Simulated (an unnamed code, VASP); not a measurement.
**Two plane-wave programs on HfB**

```
Hf B
1.0
     0.00000    2.31000    2.31000
     2.31000    0.00000    2.31000
     2.31000    2.31000    0.00000
Hf B
1 1
Direct
  0.49679 0.51141 0.50846
  0.99035 0.99461 0.99282
```

Change from the starting cell: atoms moved at random, drawn with an rms of 0.05 Å.

Alike in both runs: task single point; functional PBEsol; k mesh 10 × 10 × 10; occupations fermi-dirac, width 0.05 eV; no spin polarisation.

|  | VASP | unnamed code |
| --- | --- | --- |
| version | VASP 6.6.1 | unnamed code |
| potentials or method | VASP PAW PBE potentials, release 64 (Hf_pv, B) | unnamed-code PAW |
| plane-wave cutoff (eV) | 520 | 420 |
| valence electrons in the cell | 13 | 29 |

VASP gave:

- gap on the k mesh at the Fermi level (eV): none
- pressure (GPa): 25.1
- traceless stress, the component that is largest in VASP (GPa): 0.58
- rms of the force components (eV/Å): 0.674

Question: Which values does the unnamed code return?

Answer: gap on the k mesh at the Fermi level (eV): none; pressure (GPa): 24.0; traceless stress, the component that is largest in VASP (GPa): 0.57; rms of the force components (eV/Å): 0.671.

VASP's potentials were made for PBE, not for PBEsol. Atom by atom the forces differ by 0.002 eV/Å (rms over components). A gap of «none» marks a metal or a gap that the smearing closes. VASP's potentials hold 13 valence electrons a cell and the unnamed code's 29, so a difference there can come from the potentials and not from the codes.

Neither program's run includes spin-orbit coupling.

Run times:

- unnamed code: 23 s of wall time on 1 thread of an Intel Xeon at 2.3 GHz, started by `dft run input.yaml --threads 1 --pin off --max-ram 3584MiB --backend cpu --events-out ev --progress --plain --runs-dir out`.

Each time is that of a single run on a shared host, so it is rough. A run may also have computed things that aren't shown. The unnamed code was a development build.
